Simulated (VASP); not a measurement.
Runs of VASP 6.6.1 on LiNbO3. The structure is that of space group R-3 (No. 148), or close to it. The cells are those of the table. 

| cell | gap on the mesh (eV) | largest force (eV/Å) |
| --- | --- | --- |
| a = 5.587 Å, angles 52.5°, 10 atoms | 4.09 | 1.00 |
| a = 5.689 Å, angles 49.2°, 10 atoms | 3.98 | 2.30 |
| a = 5.273 Å, angles 55.9°, 10 atoms | (a) | 2.74 |
| a = 5.429 Å, angles 54.1°, 10 atoms | (b) | 1.81 |
| a = 5.186 Å, angles 59.5°, 10 atoms | 3.80 | 1.71 |

Alike in all rows: task single point; level LDA; potentials or basis VASP PAW LDA potentials, release 64 (Li_sv, Nb_sv, O); no spin polarisation; k mesh 6 × 6 × 6; cutoff (eV) 520; smearing gaussian 0.05 eV.

Question: Fill in the values left out.

Answer: (a) 4.43; (b) 4.28.

Caveats: forces of over 1 eV/Å act on the atoms, so gaps and moduli don't describe the material at rest.

A k mesh can miss the band edges, and the runs leave out spin-orbit coupling on Nb.

Cost: 5 timed runs behind this (LDA single point; inputs of 10 atoms) needed 5.8 to 9.5 min of wall time each (median 6.8 min), on one MPI rank of Intel Xeon 8259CL. Launch command: `mpirun -np 1 vasp_std > vasp.out`. The hosts were shared with other jobs.
